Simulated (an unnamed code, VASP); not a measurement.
# Pt: VASP beside the unnamed code

```
CELL_PARAMETERS angstrom
0.29202 2.09277 2.09277
2.09277 0.29202 2.09277
2.09277 2.09277 0.29202
ATOMIC_POSITIONS crystal
Pt 0.00000 0.00000 0.00000
```

Change from the starting cell: equal engineering shear yz, xz and xy +0.1500, equal normal strain along x, y and z +0.0000.

Alike in both runs: task single point; functional LDA; k mesh 20 × 20 × 20; occupations gaussian, width 0.15 eV; no spin polarisation.

```csv
,VASP,unnamed code
version,VASP 6.6.1,unnamed code
potentials or method,"VASP PAW LDA potentials, release 64 (Pt), cutoff 520 eV","scalar-relativistic, plane waves, PAW"
valence electrons in the cell,10,18
```

|  | VASP | unnamed code | unnamed code less VASP |
| --- | --- | --- | --- |
| gap on the k mesh at the Fermi level (eV) | none | none | - |
| pressure (GPa) | 25.5 | 24.6 | -0.88 |
| traceless stress, the component that is largest in VASP (GPa) | -20.02 | -19.61 | +0.410 |

LDA's correlation is that of Perdew and Zunger in VASP and of Perdew and Wang (1992) in the unnamed code. A gap of «none» marks a metal or a gap that the smearing closes. VASP's potentials hold 10 valence electrons a cell and the unnamed code's 18, so a difference there can come from the potentials and not from the codes.

Spin-orbit coupling is off throughout.

Cost of the runs:

- unnamed code: 5.2 s of wall time on 1 thread of an Intel Xeon 6975P-C (Granite Rapids), started by `dft run input.yaml --threads 1 --pin off --max-ram 2048MiB --backend cpu --events-out ev --progress --plain --runs-dir out`.

Each run was timed once on a shared host, so it is rough. A time includes anything else that the run computed. The unnamed code was a development build. These times show the scale of the cost.
